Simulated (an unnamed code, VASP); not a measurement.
## Two plane-wave programs on HgTe

```
CELL_PARAMETERS angstrom
4.52101 0.00000 0.00000
-2.26051 3.91531 0.00000
0.00000 0.00000 10.25390
ATOMIC_POSITIONS crystal
Hg 0.65174 0.65174 0.00000
Hg 0.34826 0.00000 0.66667
Hg 0.00000 0.34826 0.33333
Te 0.54405 0.54405 0.50000
Te 0.45595 0.00000 0.16667
Te 0.00000 0.45595 0.83333
```

Alike in both runs: functional PBE; dispersion D3(BJ); k mesh 8 × 8 × 4; occupations gaussian, width 0.05 eV; no spin polarisation.

The unnamed code relaxed the structure, and its values are those at the end. VASP's run is a single point on that final structure, the one shown.

|  | VASP | unnamed code |
| --- | --- | --- |
| version | VASP 6.6.1 | unnamed code |
| potentials or method | VASP PAW PBE potentials, release 64 (Hg, Te), cutoff 520 eV | scalar-relativistic, plane waves, PAW |
| valence electrons in the cell | 54 | 108 |

|  | VASP | unnamed code | unnamed code less VASP |
| --- | --- | --- | --- |
| gap on the k mesh at the Fermi level (eV) | 0.42 | 0.43 | +0.016 |
| least direct gap on the mesh (eV) | 0.62 | 0.63 | +0.011 |
| pressure (GPa) | 0.1 | 0.0 | -0.13 |
| rms of the force components (eV/Å) | 0.011 | 0.001 | -0.0095 |

VASP's potentials hold 54 valence electrons a cell and the unnamed code's 108, so a difference there can come from the potentials and not from the codes.

Neither program's run includes spin-orbit coupling.

Run times:

- unnamed code: 38 s of wall time on 4 threads of an Intel Xeon Platinum 8559C (Emerald Rapids), started by `dft run input.yaml --threads 4 --pin off --max-ram 10240MiB --backend cpu --events-out ev --progress --plain --runs-dir out`.

Each time is that of a single run on a host shared with other jobs, which can slow it. The unnamed code's time covers its whole relaxation, of 6 steps. The unnamed code was a development build. These times show the scale of the cost.
